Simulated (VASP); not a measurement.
# Sn4H2Se8O in VASP: single point with PBE+D3(BJ)

Aim: the single point of Sn4H2Se8O with PBE+D3(BJ).

Program: VASP 6.6.1. These are calculated values, not measurements. Logs are shortened: lines on timing, memory, paths and dates and some standing lists are left out, and cuts for length are marked.

## (1) The cell of the first run

The cell holds a slab with vacuum, 15 atoms: a = 7.740 Å, b = 7.740 Å, c = 15.900 Å, α = 90.00°, β = 90.00°, γ = 120.00°.

## (2) Single point, PBE+D3(BJ)

Input file INCAR:

```
SYSTEM = Sn4H2Se8O
ALGO     = Normal         ! electronic algorithm
EDIFF    = 1E-6           ! SCF threshold, eV
ENCUT    = 520            ! plane-wave cutoff, eV
GGA      = PE             ! functional
GGA_COMPAT= .FALSE.      
ISIF     = 2              ! what is computed and relaxed
ISMEAR   = -1             ! smearing method
IVDW     = 12             ! dispersion correction
LASPH    = .TRUE.         ! aspherical terms in the spheres
LCHARG   = .FALSE.        ! write CHGCAR
LREAL    = .FALSE.        ! projectors in reciprocal space
LWAVE    = .FALSE.        ! write WAVECAR
NBANDS   = 69             ! bands
NELM     = 120            ! most SCF steps
NELMDL   = -8           
PREC     = Accurate       ! precision mode
SIGMA    = 0.05           ! smearing width, eV
```

Input file KPOINTS:

```
k-points
0
G
  2 2 1
  0 0 0
```

Input file POSCAR:

```
Sn4H2Se8O
1.0
    7.7400000000      0.0000000000      0.0000000000
   -3.8700000000      6.7030370000      0.0000000000
    0.0000000000      0.0000000000     15.9000000000
Sn Se O H
4 8 1 2
Direct
   -0.0147735208     -0.0164056979      0.1284052201
   -0.0132268724      0.4810692526      0.1299685535
    0.4872014913     -0.0185357771      0.1299684277
    0.4863949534      0.4818917157      0.1291355346
    0.3190842968      0.1484034774      0.2284088050
    0.1546841293      0.3174716177      0.0292923270
    0.3200446172      0.6482205006      0.2292910063
    0.1526163965      0.8156441625      0.0308432704
    0.8215463978      0.1467537774      0.2292308176
    0.6536785220      0.3144707392      0.0305227673
    0.8198081572      0.6490504230      0.2283691195
    0.6511936104      0.8137706833      0.0293843396
    0.6630447122      0.3068558327      0.3991820755
    0.7221907839      0.4421298883      0.3773241509
    0.5248883990      0.2449917851      0.3807364780
```

Potentials or basis: VASP PAW PBE potentials, release 64 (Sn_d, Se, O, H).

Launch:

```
> cat potpaw_PBE.64/Sn_d/POTCAR potpaw_PBE.64/Se/POTCAR potpaw_PBE.64/O/POTCAR potpaw_PBE.64/H/POTCAR > POTCAR
> mpirun -np 1 vasp_std > vasp.out
```

OUTCAR:

```text
SYSTEM = Sn4H2Se8O
   EDIFF = 1E-6
   ENCUT = 520
   GGA = PE
   ISIF = 2
   ISMEAR = -1
   IVDW = 12
   LASPH = .TRUE.
   LREAL = .FALSE.
   NELM = 120
   NELMDL = -8
   PREC = Accurate
 IVDW          = 12

 ion  position               nearest neighbor table
   1  0.985  0.984  0.128-   9 2.71   8 2.73   6 2.74  12 2.74   5 2.75  11 2.75
   2  0.987  0.481  0.130-   7 2.74  10 2.74  11 2.74   6 2.74   9 2.74   8 2.74
   3  0.487  0.981  0.130-  10 2.74   7 2.74   5 2.74  12 2.74   9 2.74   8 2.74
   4  0.486  0.482  0.129-   6 2.73  12 2.73  11 2.74   5 2.74  10 2.74   7 2.74
   5  0.319  0.148  0.228-   4 2.74   3 2.74   1 2.75
   6  0.155  0.317  0.029-   4 2.73   1 2.74   2 2.74
   7  0.320  0.648  0.229-   3 2.74   2 2.74   4 2.74
   8  0.153  0.816  0.031-   1 2.73   2 2.74   3 2.74
   9  0.822  0.147  0.229-   1 2.71   2 2.74   3 2.74
  10  0.654  0.314  0.031-   3 2.74   2 2.74   4 2.74
  11  0.820  0.649  0.228-   4 2.74   2 2.74   1 2.75
  12  0.651  0.814  0.029-   4 2.73   1 2.74   3 2.74
  13  0.663  0.307  0.399-  15 0.97  14 0.97
  14  0.722  0.442  0.377-  13 0.97
  15  0.525  0.245  0.381-  13 0.97

  LATTYP: Found a hexagonal cell.
 ALAT       =     7.7400000000
 C/A-ratio  =     2.0542635659

  Lattice vectors:

 A1 = (   7.7400000000,   0.0000000000,   0.0000000000)
 A2 = (  -3.8700000000,   6.7030370000,   0.0000000000)
 A3 = (   0.0000000000,   0.0000000000,  15.9000000000)

Analysis of symmetry for initial positions (statically):
=====================================================================
 Subroutine PRICEL returns:
 Original cell was already a primitive cell.

 Routine SETGRP: Setting up the symmetry group for a
 hexagonal supercell.

 Subroutine GETGRP returns: Found  1 space group operations
 (whereof  1 operations were pure point group operations)
 out of a pool of 24 trial point group operations.

The static configuration has the point symmetry C_1 .

Analysis of symmetry for dynamics (positions and initial velocities):
=====================================================================
 Subroutine PRICEL returns:
 Original cell was already a primitive cell.

 Routine SETGRP: Setting up the symmetry group for a
 hexagonal supercell.

 Subroutine GETGRP returns: Found  1 space group operations
 (whereof  1 operations were pure point group operations)
 out of a pool of 24 trial point group operations.

The dynamic configuration has the point symmetry C_1 .

 Subroutine INISYM returns: Found  1 space group operations
 (whereof  1 operations are pure point group operations),
 and found     1 'primitive' translations

----------------------------------------------------------------------------------------

                                     Primitive cell

  volume of cell :     824.9160

  direct lattice vectors                    reciprocal lattice vectors
     7.740000000  0.000000000  0.000000000     0.129198966  0.074593054  0.000000000
    -3.870000000  6.703037000  0.000000000     0.000000000  0.149186108  0.000000000
     0.000000000  0.000000000 15.900000000     0.000000000  0.000000000  0.062893082

  length of vectors
     7.740000000  7.740000325 15.900000000     0.149186114  0.149186108  0.062893082

  position of ions in fractional coordinates (direct lattice)
     0.985226479  0.983594302  0.128405220
     0.986773128  0.481069253  0.129968553
     0.487201491  0.981464223  0.129968428
     0.486394953  0.481891716  0.129135535
     0.319084297  0.148403477  0.228408805
     0.154684129  0.317471618  0.029292327
     0.320044617  0.648220501  0.229291006
     0.152616397  0.815644162  0.030843270
     0.821546398  0.146753777  0.229230818
     0.653678522  0.314470739  0.030522767
     0.819808157  0.649050423  0.228369120
     0.651193610  0.813770683  0.029384340
     0.663044712  0.306855833  0.399182076
     0.722190784  0.442129888  0.377324151
     0.524888399  0.244991785  0.380736478

  ion indices of the primitive-cell ions
   primitive index   ion index
                 1           1
                 2           2
                 3           3
                 4           4
                 5           5
                 6           6
                 7           7
                 8           8
                 9           9
                10          10
                11          11
                12          12
                13          13
                14          14
                15          15

----------------------------------------------------------------------------------------

 KPOINTS: k-points

Automatic generation of k-mesh.
 Grid dimensions read from file:
 generate k-points for:    2    2    1

 Generating k-lattice:

  Cartesian coordinates                     Fractional coordinates (reciprocal lattice)
     0.064599483  0.037296527  0.000000000     0.500000000 -0.000000000  0.000000000
     0.000000000  0.074593054  0.000000000     0.000000000  0.500000000  0.000000000
     0.000000000  0.000000000  0.062893082     0.000000000  0.000000000  1.000000000

  Length of vectors
     0.074593057  0.074593054  0.062893082

  Shift w.r.t. Gamma in fractional coordinates (k-lattice)
     0.000000000  0.000000000  0.000000000

 Subroutine IBZKPT returns following result:
 ===========================================

 Found      4 irreducible k-points:

 Following reciprocal coordinates:
            Coordinates               Weight
  0.000000  0.000000  0.000000      1.000000
  0.500000 -0.000000  0.000000      1.000000
  0.000000  0.500000  0.000000      1.000000
  0.500000  0.500000  0.000000      1.000000
   k-points           NKPTS =      4   k-points in BZ     NKDIM =      4   number of bands    NBANDS=     69
   number of dos      NEDOS =    301   number of ions     NIONS =     15
   total plane-waves  NPLWV = 432000
   dimension x,y,z NGX =    60 NGY =   60 NGZ =  120
   dimension x,y,z NGXF=   120 NGYF=  120 NGZF=  240
   ions per type =               4   8   1   2
   NGX,Y,Z   is equivalent  to a cutoff of  12.89, 12.89, 12.55 a.u.
   NGXF,Y,Z  is equivalent  to a cutoff of  25.77, 25.77, 25.09 a.u.
 SYSTEM =  Sn4H2Se8O
   PREC   = accura    normal or accurate (medium, high low for compatibility)
   ISTART =      0    job   : 0-new  1-cont  2-samecut
   ICHARG =      2    charge: 1-file 2-atom 10-const
   ISPIN  =      1    spin polarized calculation?
   LNONCOLLINEAR =      F non collinear calculations
   LSORBIT =      F    spin-orbit coupling
   LASPH  =      T    aspherical Exc in radial PAW
   ENCUT  =  520.0 eV  38.22 Ry    6.18 a.u.  14.39 14.39 29.56*2*pi/ulx,y,z
   NELM   =    120;   NELMIN=  2; NELMDL= -8     # of ELM steps
   EDIFF  = 0.1E-05   stopping-criterion for ELM
   LREAL  =      F    real-space projection
   EDIFFG = 0.1E-04   stopping-criterion for IOM
   NSW    =      0    number of steps for IOM
   IBRION =     -1    ionic relax: 0-MD 1-quasi-New 2-CG
   NFREE  =      0    steps in history (QN), initial steepest desc. (CG)
   ISIF   =      2    stress and relaxation
   ISYM   =      2    0-nonsym 1-usesym 2-fastsym
   POTIM  = 0.5000    time-step for ionic-motion
   TEBEG  =    0.0;   TEEND  =   0.0 temperature during run
   PSTRESS=    0.0 pullay stress
   NELECT =     112.0000    total number of electrons
   NUPDOWN=      -1.0000    fix difference up-down
   EMIN   =  10.00;   EMAX   =-10.00  energy-range for DOS
   EFERMI =   0.00;   METHOD = LEGACY
   ISMEAR =    -1;   SIGMA  =   0.05  broadening in eV -4-tet -1-fermi 0-gaus
   EFERMI_NEDOS =   21; number of points for ismear=-14 and -15
   IALGO  =     38    algorithm
   IMIX   =      4    mixing-type and parameters
     AMIX     =   0.40;   BMIX     =  1.00
     AMIX_MAG =   1.60;   BMIX_MAG =  1.00
  volume/ion in A,a.u.               =      54.99       371.12
  Fermi-wavevector in a.u.,A,eV,Ry     =   0.841416  1.590046  9.632672  0.707981
  Thomas-Fermi vector in A             =   1.955957
   LORBIT       =      0    0 simple, 1 ext, 2 COOP (PROOUT), +10 PAW based schemes
   GGA     = PE    functional components
   LHFCALC =     F    Hartree Fock is set to
   AEXX    =    0.0000 exact exchange contribution
   IVDW    =    12    specifies the selected vdW correction
   LEPSILON=     F    determine dielectric tensor
   LRPA    =     F    only Hartree local field effects (RPA)
 non-spin polarized calculation
  energy-cutoff  :      520.00
  volume of cell :      824.92
 maximum number of plane-waves:     22241
 NGX is ok and might be reduce to    60
   NGX = 29   NGY = 29   NGZ = 59

 number of electron     112.0000004 magnetization

 Free energy of the ion-electron system (eV)
  ---------------------------------------------------
  ext. energy  EPLUGINS =         0.00000000
  ---------------------------------------------------
  free energy    TOTEN  =       -61.31663180 eV

  energy without entropy =      -61.31635540  energy(sigma->0) =      -61.31649360

 E-fermi :  -1.8981     XC(G=0):  -4.5131

 val. band max:       -2.3667782383   @ k =   0.5000   0.5000   0.0000
 cond. band min:      -1.4863466161   @ k =   0.0000   0.0000   0.0000
 fundamental gap:      0.8804316222
 Fermi energy:        -1.8980569668

 k-point     1 :       0.0000    0.0000    0.0000
  band No.  band energies     occupation
      1     -23.4660      2.00000
      2     -23.4622      2.00000
      3     -23.4582      2.00000
      4     -23.4173      2.00000
      5     -23.4166      2.00000
      6     -23.4053      2.00000
[... 60 lines left out ...]
     67       3.0218      0.00000
     68       3.1923      0.00000

 k-point     2 :       0.5000   -0.0000    0.0000
  band No.  band energies     occupation
      1     -23.4496      2.00000
      2     -23.4431      2.00000
      3     -23.4394      2.00000
      4     -23.4341      2.00000
      5     -23.4197      2.00000
      6     -23.4093      2.00000
[... 60 lines left out ...]
     67       3.1979      0.00000
     68       3.2070      0.00000

 k-point     3 :       0.0000    0.5000    0.0000
  band No.  band energies     occupation
      1     -23.4496      2.00000
      2     -23.4430      2.00000
      3     -23.4394      2.00000
      4     -23.4342      2.00000
      5     -23.4196      2.00000
      6     -23.4093      2.00000
[... 60 lines left out ...]
     67       3.1958      0.00000
     68       3.2029      0.00000

 k-point     4 :       0.5000    0.5000    0.0000
  band No.  band energies     occupation
      1     -23.4465      2.00000
      2     -23.4439      2.00000
      3     -23.4415      2.00000
      4     -23.4371      2.00000
      5     -23.4187      2.00000
      6     -23.4064      2.00000
[... 60 lines left out ...]
     67       3.1978      0.00000
     68       3.2065      0.00000
 [bands above 68 left out]

------------------------ aborting loop because EDIFF is reached ----------------------------------------

 Edisp (eV)   -3.11671

 E8    (eV) :    -1.4262

  FORCE on cell =-STRESS in cart. coord.  units (eV):
  Direction    XX          YY          ZZ          XY          YZ          ZX
  --------------------------------------------------------------------------------------
  -------------------------------------------------------------------------------------
  Total      -1.02800    -0.83330     0.00939     0.15128    -0.00761     0.00929
  in kB      -1.99661    -1.61847     0.01824     0.29383    -0.01479     0.01804
  external pressure =       -1.20 kB  Pullay stress =        0.00 kB

 VOLUME and BASIS-vectors are now :
 -----------------------------------------------------------------------------
  energy-cutoff  :      520.00
  volume of cell :      824.92
      direct lattice vectors                 reciprocal lattice vectors
     7.740000000  0.000000000  0.000000000     0.129198966  0.074593054  0.000000000
    -3.870000000  6.703037000  0.000000000     0.000000000  0.149186108  0.000000000
     0.000000000  0.000000000 15.900000000     0.000000000  0.000000000  0.062893082

 POSITION                                       TOTAL-FORCE (eV/Angst)
 -----------------------------------------------------------------------------------
      3.81914      6.59307      2.04164        -0.003147     -0.002541     -0.004676
      5.77589      3.22462      2.06650         0.000383     -0.000654     -0.000732
     -0.02733      6.57879      2.06650         0.001702      0.000024      0.000649
      1.89978      3.23014      2.05326        -0.000012      0.001322     -0.000192
      1.89539      0.99475      3.63170         0.002476      0.001046      0.016467
     -0.03136      2.12802      0.46575         0.000457     -0.000458     -0.013483
     -0.03147      4.34505      3.64573         0.000096      0.000495      0.014645
     -1.97529      5.46729      0.49041        -0.000592      0.000655     -0.014200
      5.79083      0.98370      3.64477        -0.000764      0.000449      0.016770
      3.84247      2.10791      0.48531         0.000103      0.000126     -0.014544
      3.83349      4.35061      3.63107         0.000336     -0.000583      0.016335
      1.89095      5.45473      0.46721         0.000000     -0.000332     -0.015195
      3.94443      2.05687      6.34700         0.035153     -0.023973      0.022159
      3.87871      2.96361      5.99945         0.028552      0.095415     -0.015250
      3.11452      1.64219      6.05371        -0.064743     -0.070990     -0.008753
 -----------------------------------------------------------------------------------
    total drift:                                0.000021      0.000172     -0.000728

  FREE ENERGIE OF THE ION-ELECTRON SYSTEM (eV)
  ---------------------------------------------------
  free  energy   TOTEN  =       -64.4333405503 eV

  energy  without entropy=      -64.4330641493  energy(sigma->0) =      -64.43320235
```

It took 22 min on 1 thread of Intel Xeon 8259CL, shared host; peak memory 0.9 GiB.

What came out:

```
Free energy                : -64.4333 eV
Largest force              : 0.101 eV/Å
Band gap on the k mesh     : 0.88 eV (least direct gap 0.90 eV)
Dispersion energy per atom : -0.208 eV
```

Forces in eV/Å, atoms in the order of the input:
```
Sn  -0.003 -0.003 -0.005
Sn   0.000 -0.001 -0.001
Sn   0.002  0.000  0.001
Sn   0.000  0.001  0.000
Se   0.002  0.001  0.016
Se   0.000  0.000 -0.013
Se   0.000  0.000  0.015
Se  -0.001  0.001 -0.014
Se  -0.001  0.000  0.017
Se   0.000  0.000 -0.015
Se   0.000 -0.001  0.016
Se   0.000  0.000 -0.015
O    0.035 -0.024  0.022
H    0.029  0.095 -0.015
H   -0.065 -0.071 -0.009
```

Levels at points of the mesh, in eV from the valence-band top:
| k point | band 52 | band 53 | band 54 | band 55 | band 56 | band 57 | band 58 | band 59 | band 60 | band 61 |
| --- | --- | --- | --- | --- | --- | --- | --- | --- | --- | --- |
| (0.00, 0.00, 0.00) | -0.23 | -0.23 | -0.22 | -0.02 | -0.02 | 0.88 | 0.89 | 0.95 | 1.59 | 3.10 |
| (0.50, 0.00, 0.00) | -0.56 | -0.35 | -0.30 | -0.01 | 0.00 | 1.90 | 1.90 | 2.02 | 2.03 | 4.12 |
| (0.00, 0.50, 0.00) | -0.55 | -0.35 | -0.30 | -0.01 | 0.00 | 1.90 | 1.90 | 2.02 | 2.03 | 4.12 |
| (0.50, 0.50, 0.00) | -0.51 | -0.39 | -0.33 | -0.02 | 0.00 | 1.89 | 1.92 | 2.02 | 2.04 | 4.11 |

Caveat: the k points lie up to 0.47 Å⁻¹ apart; there is no dipole correction, which matters where the two faces differ; spin-orbit coupling is left out, which moves the levels of the heavy elements.
